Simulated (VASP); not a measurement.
Set up this calculation in VASP 6.6.1, as the native input.

```
Task                   : single point
Functional             : PBE
Potentials or basis    : VASP PAW PBE potentials, release 64 (Al, N, B)
Cutoff                 : 520 eV
k mesh                 : 1 × 1 × 1, shifted
Occupations            : gaussian, width 0.01 eV
Spin                   : no spin polarisation
Dipole correction      : no
Further INCAR settings : LREAL = Auto; ALGO = Normal; EDIFF = 1e-06; NBANDS = 85
```

The structure of Al16BN15 (a cell with a defect) lies in POSCAR:

```
Al16BN15
1.0
    6.2604124029      0.0000000578      0.0000000000
   -3.1302062515      5.4216761502      0.0000000000
    0.0000000000      0.0000000000     10.0361163407
Al N B
16 15 1
Direct
    0.3374753954      0.1622360429      0.2474515205
    0.1605693648      0.3387894172      0.4992637871
    0.3307704891      0.1707208514      0.7491003128
    0.1683838354      0.3308224839      1.0017105244
    0.3443019751      0.6626991370      0.2523992014
    0.1744027243      0.8556598616      0.4962235631
    0.3273743551      0.6666558516      0.7525914650
    0.1731125164      0.8322490454      0.9958226982
    0.8374714738      0.1560048947      0.2521867641
    0.6438287322      0.3247302440      0.4957135180
    0.8340180874      0.1728433473      0.7524261166
    0.6672591253      0.3267305228      0.9958432224
    0.8546680418      0.6450943289      0.2354709362
    0.6517238296      0.8468002916      0.5166504985
    0.8310445640      0.6709321595      0.7458979082
    0.6707688192      0.8279736809      0.9988869647
    0.3237257548      0.1755822705      0.4350840242
    0.1721778864      0.3280270745      0.1908593821
    0.3331222820      0.1668722308      0.9375117154
    0.1651153399      0.3352697877      0.6894768634
    0.3266767394      0.6755535443      0.4415507571
    0.1877755342      0.8306527328      0.1823004596
    0.3347284167      0.6627749815      0.9408020960
    0.1676321429      0.8367891255      0.6886282541
    0.8236196622      0.1719395663      0.4413880589
    0.6689944960      0.3120970928      0.1822829161
    0.8354837490      0.1642007507      0.9410384366
    0.6658376150      0.3347410367      0.6884130632
    0.6812804245      0.8198533147      0.1940272289
    0.8359762826      0.6638461050      0.9380109177
    0.6609535626      0.8394066618      0.7013272898
    0.8194794972      0.6799049801      0.4354902913
```

One way to write it, as run:

INCAR

```
PREC = Accurate ; ENCUT = 520
EDIFF = 1E-6 ; ISMEAR = 0
SIGMA = 0.01 ; LREAL = Auto
LASPH = True ; NELM = 120
ALGO = Normal ; ISIF = 2
LWAVE = False ; LCHARG = False
GGA = PE ; NBANDS = 85
GGA_COMPAT = False
```

KPOINTS

```
Automatic mesh
0
Gamma
  1 1 1
  0.25 0.25 0.25
```

Potentials or basis: VASP PAW PBE potentials, release 64 (Al, N, B).

Run with:

```bash
$ cat potpaw_PBE.64/Al/POTCAR potpaw_PBE.64/N/POTCAR potpaw_PBE.64/B/POTCAR > POTCAR
$ mpirun -np 1 vasp_std > vasp.out
```

Results of the run:

```yaml
Pressure: 3.9 GPa
Largest_force: 0.361 eV/Å
Band_gap_on_the_k_mesh: 0.26 eV
```

Caveat: the k points lie up to 0.58 Å⁻¹ apart.

It took 8.6 min on 1 thread of Intel Xeon 8481C, on a shared host, peak memory 0.48 GiB.
